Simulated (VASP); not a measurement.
# Ni (Fm-3m) in VASP: further runs

Ni is run at these levels: PBE; tasks: single point.

Everything below comes from runs of VASP 6.6.1. Logs are shortened: lines on timing, memory, paths and dates and some standing lists are left out, and cuts for length are marked.

## Step 1: The cell of the first run

Symmetry: Fm-3m, No. 225, cubic system. Conventional cell: a = 3.475 Å, b = 3.475 Å, c = 3.475 Å, α = 90.00°, β = 90.00°, γ = 90.00°. Within 3.2 Å of Ni (site symmetry m-3m) lie 12 Ni at 2.46 Å.

## Step 2: Single point, PBE

INCAR

```
ALGO = Normal
EDIFF = 1E-6
ENCUT = 520
GGA = PE
ISIF = 2
ISMEAR = -1
LASPH = T
LCHARG = F
LREAL = F
LWAVE = F
NBANDS = 11
NELM = 100
PREC = Accurate
SIGMA = 0.05
```

KPOINTS

```
k-points
0
Gamma
  13 13 13
```

POSCAR

```
Ni
1.0
    0.0000000000      1.7375729330      1.7375729330
    1.7375729330      0.0000000000      1.7375729330
    1.7375729330      1.7375729330      0.0000000000
Ni
1
Direct
    0.0000000000      0.0000000000      0.0000000000
```

Potentials or basis: VASP PAW PBE potentials, release 64 (Ni).

The run is started by

```console
$ cat potpaw_PBE.64/Ni/POTCAR > POTCAR
$ mpirun -np 1 vasp_std > vasp.out
```

OUTCAR:

```text
EDIFF = 1E-6
   ENCUT = 520
   GGA = PE
   ISIF = 2
   ISMEAR = -1
   LASPH = T
   LREAL = F
   NELM = 100
   PREC = Accurate

 ion  position               nearest neighbor table
   1  0.000  0.000  0.000-

  LATTYP: Found a face centered cubic cell.
 ALAT       =     3.4751458660

  Lattice vectors:

 A1 = (   0.0000000000,   1.7375729330,   1.7375729330)
 A2 = (   1.7375729330,   0.0000000000,   1.7375729330)
 A3 = (   1.7375729330,   1.7375729330,   0.0000000000)

Analysis of symmetry for initial positions (statically):
=====================================================================
 Subroutine PRICEL returns:
 Original cell was already a primitive cell.

 Routine SETGRP: Setting up the symmetry group for a
 face centered cubic supercell.

 Subroutine GETGRP returns: Found 48 space group operations
 (whereof 48 operations were pure point group operations)
 out of a pool of 48 trial point group operations.

The static configuration has the point symmetry O_h .

Analysis of symmetry for dynamics (positions and initial velocities):
=====================================================================
 Subroutine PRICEL returns:
 Original cell was already a primitive cell.

 Routine SETGRP: Setting up the symmetry group for a
 face centered cubic supercell.

 Subroutine GETGRP returns: Found 48 space group operations
 (whereof 48 operations were pure point group operations)
 out of a pool of 48 trial point group operations.

The dynamic configuration has the point symmetry O_h .

 Subroutine INISYM returns: Found 48 space group operations
 (whereof 48 operations are pure point group operations),
 and found     1 'primitive' translations

----------------------------------------------------------------------------------------

                                     Primitive cell

  volume of cell :      10.4920

  direct lattice vectors                    reciprocal lattice vectors
     0.000000000  1.737572933  1.737572933    -0.287757705  0.287757705  0.287757705
     1.737572933  0.000000000  1.737572933     0.287757705 -0.287757705  0.287757705
     1.737572933  1.737572933  0.000000000     0.287757705  0.287757705 -0.287757705

  length of vectors
     2.457299207  2.457299207  2.457299207     0.498410966  0.498410966  0.498410966

  position of ions in fractional coordinates (direct lattice)
     0.000000000  0.000000000  0.000000000

  ion indices of the primitive-cell ions
   primitive index   ion index
                 1           1
[... 72 lines left out ...]
   EDIFF  = 0.1E-05   stopping-criterion for ELM
   LREAL  =      F    real-space projection
   EDIFFG = 0.1E-04   stopping-criterion for IOM
   NSW    =      0    number of steps for IOM
   IBRION =     -1    ionic relax: 0-MD 1-quasi-New 2-CG
   NFREE  =      0    steps in history (QN), initial steepest desc. (CG)
   ISIF   =      2    stress and relaxation
   ISYM   =      2    0-nonsym 1-usesym 2-fastsym
   POTIM  = 0.5000    time-step for ionic-motion
   TEBEG  =    0.0;   TEEND  =   0.0 temperature during run
   PSTRESS=    0.0 pullay stress
   NELECT =      10.0000    total number of electrons
   NUPDOWN=      -1.0000    fix difference up-down
   EMIN   =  10.00;   EMAX   =-10.00  energy-range for DOS
   EFERMI =   0.00;   METHOD = LEGACY
   ISMEAR =    -1;   SIGMA  =   0.05  broadening in eV -4-tet -1-fermi 0-gaus
   EFERMI_NEDOS =   21; number of points for ismear=-14 and -15
   IALGO  =     38    algorithm
   IMIX   =      4    mixing-type and parameters
     AMIX     =   0.40;   BMIX     =  1.00
     AMIX_MAG =   1.60;   BMIX_MAG =  1.00
  volume/ion in A,a.u.               =      10.49        70.80
  Fermi-wavevector in a.u.,A,eV,Ry     =   1.611097  3.044533 35.315755  2.595635
  Thomas-Fermi vector in A             =   2.706542
   LORBIT       =      0    0 simple, 1 ext, 2 COOP (PROOUT), +10 PAW based schemes
   GGA     = PE    functional components
   LHFCALC =     F    Hartree Fock is set to
   AEXX    =    0.0000 exact exchange contribution
   IVDW    =     0    specifies the selected vdW correction
   LEPSILON=     F    determine dielectric tensor
   LRPA    =     F    only Hartree local field effects (RPA)
 non-spin polarized calculation
  energy-cutoff  :      520.00
  volume of cell :       10.49
 maximum number of plane-waves:       296
   NGX =  9   NGY =  9   NGZ =  9

 number of electron      10.0000000 magnetization

 number of electron       9.9999998 magnetization

 Free energy of the ion-electron system (eV)
  ---------------------------------------------------
  ext. energy  EPLUGINS =         0.00000000
  ---------------------------------------------------
  free energy    TOTEN  =        -5.41864244 eV

  energy without entropy =       -5.39151015  energy(sigma->0) =       -5.40507630

 E-fermi :   9.7334     XC(G=0): -13.4689

 val. band max:        9.7262540012   @ k =  -0.3846   0.3846   0.1538
 cond. band min:       9.7347189567   @ k =   0.4615   0.1538   0.0000
 fundamental gap:      0.0084649555
 Fermi energy:         9.7334343371

 k-point     1 :       0.0000    0.0000    0.0000
  band No.  band energies     occupation
      1       0.6177      2.00000
      2       7.7734      2.00000
      3       7.7734      2.00000
      4       7.7734      2.00000
      5       8.9314      2.00000
      6       8.9314      2.00000
      7      33.8525      0.00000
      8      38.0676      0.00000
      9      38.0676      0.00000
     10      38.0676      0.00000
     11      41.2040      0.00000
[... 309 lines left out ...]
 k-point    24 :       0.4615    0.1538    0.0000
  band No.  band energies     occupation
      1       5.4279      2.00000
      2       7.1859      2.00000
      3       7.7188      2.00000
      4       8.1463      2.00000
      5       9.7347      0.98715
      6      11.0158      0.00000
      7      18.1974      0.00000
      8      29.1173      0.00000
      9      30.9185      0.00000
     10      33.0679      0.00000
     11      43.1676      0.00000

 [... further k-points ...]
[... 5 lines left out ...]
  --------------------------------------------------------------------------------------
  -------------------------------------------------------------------------------------
  Total        0.4510707      0.4510707      0.4510707      0.0000000      0.0000000     -0.0000000
  in kB       68.8804612     68.8804612     68.8804612      0.0000000      0.0000000     -0.0000000
  external PRESSURE =      68.8804612 kB  Pullay stress =       0.0000000 kB

 VOLUME and BASIS-vectors are now :
 -----------------------------------------------------------------------------
  energy-cutoff  :      520.00
  volume of cell :       10.49
      direct lattice vectors                 reciprocal lattice vectors
     0.000000000  1.737572933  1.737572933    -0.287757705  0.287757705  0.287757705
     1.737572933  0.000000000  1.737572933     0.287757705 -0.287757705  0.287757705
     1.737572933  1.737572933  0.000000000     0.287757705  0.287757705 -0.287757705

 POSITION                                       TOTAL-FORCE (eV/Angst)
 -----------------------------------------------------------------------------------
      0.00000      0.00000      0.00000         0.000000      0.000000      0.000000
 -----------------------------------------------------------------------------------
    total drift:                                0.000000      0.000000      0.000000

  FREE ENERGIE OF THE ION-ELECTRON SYSTEM (eV)
  ---------------------------------------------------
  free  energy   TOTEN  =        -5.4186424433 eV

  energy  without entropy=       -5.3915101478  energy(sigma->0) =       -5.40507630
```

OSZICAR:

```text
N       E                     dE             d eps       ncg     rms          rms(c)
DAV:   1     0.294871127594E+02    0.29487E+02   -0.51174E+03  1912   0.130E+03
DAV:   2    -0.547094988225E+01   -0.34958E+02   -0.33310E+02  1914   0.175E+02
DAV:   3    -0.645619044804E+01   -0.98524E+00   -0.97044E+00  2062   0.339E+01
DAV:   4    -0.646456793575E+01   -0.83775E-02   -0.83750E-02  2047   0.282E+00
DAV:   5    -0.646474617489E+01   -0.17824E-03   -0.17823E-03  2093   0.394E-01    0.100E+01
DAV:   6    -0.574852268729E+01    0.71622E+00   -0.14414E+01  2226   0.538E+01    0.565E+00
DAV:   7    -0.543819321576E+01    0.31033E+00   -0.25066E+00  2214   0.207E+01    0.185E+00
DAV:   8    -0.542040576351E+01    0.17787E-01   -0.25902E-02  2586   0.158E+00    0.500E-01
DAV:   9    -0.541862846595E+01    0.17773E-02   -0.21983E-03  2751   0.329E-01    0.754E-02
DAV:  10    -0.541864500501E+01   -0.16539E-04   -0.18078E-05  1979   0.443E-02    0.323E-02
DAV:  11    -0.541864237990E+01    0.26251E-05   -0.88102E-07  1508   0.138E-02    0.280E-03
DAV:  12    -0.541864244329E+01   -0.63384E-07   -0.64194E-08  1050   0.252E-03
   1 F= -.54186424E+01 E0= -.54050763E+01  d E =-.271323E-01
```

stdout:

```text
POSCAR found type information on POSCAR Ni
 POSCAR found :  1 types and       1 ions
 scaLAPACK will be used
 LDA part: xc-table for (Slater+PW92), standard interpolation
 POSCAR, INCAR and KPOINTS ok, starting setup
 FFT: planning ... GRIDC
 FFT: planning ... GRID_SOFT
 FFT: planning ... GRID
 WAVECAR not read
 entering main loop
```

It took 9.1 s on 1 thread of Intel Xeon 8259CL, shared host; peak memory 0.12 GiB.

What came out:

* Free energy: -5.4186 eV
* Pressure: 6.9 GPa
* Band gap on the k mesh: zero (band 5 reaches 9.88 eV, above the bottom of band 6 at 8.88 eV)

Caveat: the run has no spin polarisation.

## Step 3: Single point, PBE, collinear spin, ferromagnetic start

INCAR

```
SYSTEM = Ni
ALGO     = Normal         ! electronic algorithm
EDIFF    = 1E-6           ! SCF threshold, eV
ENCUT    = 520            ! plane-wave cutoff, eV
GGA      = PE             ! functional
ISIF     = 2              ! what is computed and relaxed
ISMEAR   = -1             ! smearing method
ISPIN    = 2              ! spin polarisation
LASPH    = .True.         ! aspherical terms in the spheres
LCHARG   = .False.        ! write CHGCAR
LMAXMIX  = 4              ! l up to which the mixer works
LORBIT   = 11             ! projections on sites
LREAL    = .False.        ! projectors in reciprocal space
LWAVE    = .False.        ! write WAVECAR
MAGMOM   = 0.83           ! initial moments
NBANDS   = 15             ! bands
NELM     = 150            ! most SCF steps
PREC     = Accurate       ! precision mode
SIGMA    = 0.05           ! smearing width, eV
```

KPOINTS

```
k-points
0
Gamma
  13 13 13
  0 0 0
```

POSCAR is that of step 2.

Potentials or basis: VASP PAW PBE potentials, release 64 (Ni).

The run is started by

```console
$ cat potpaw_PBE.64/Ni/POTCAR > POTCAR
$ mpirun -np 1 vasp_std > vasp.out
```

It took 32 s on 1 thread of Intel Xeon 8259CL, shared host; peak memory 0.13 GiB.

Results (log left out):

- Free energy: -5.4707 eV
- Pressure: 7.9 GPa
- Net moment: 0.62 μB per cell
- Site moments: Ni +0.63 μB
- Valence electrons inside the program's atomic spheres: Ni 9.38

Levels at points of the mesh, in eV from the Fermi level:
Spin up:
| k point | band 2 | band 3 | band 4 | band 5 | band 6 | band 7 | band 8 | band 9 |
| --- | --- | --- | --- | --- | --- | --- | --- | --- |
| (0.00, 0.00, 0.00) | -2.53 | -2.53 | -2.53 | -1.29 | -1.29 | 24.02 | 28.17 | 28.17 |
Spin down:
| k point | band 3 | band 4 | band 5 | band 6 | band 7 | band 8 |
| --- | --- | --- | --- | --- | --- | --- |
| (0.00, 0.00, 0.00) | -1.78 | -1.78 | -0.71 | -0.71 | 23.88 | 28.16 |
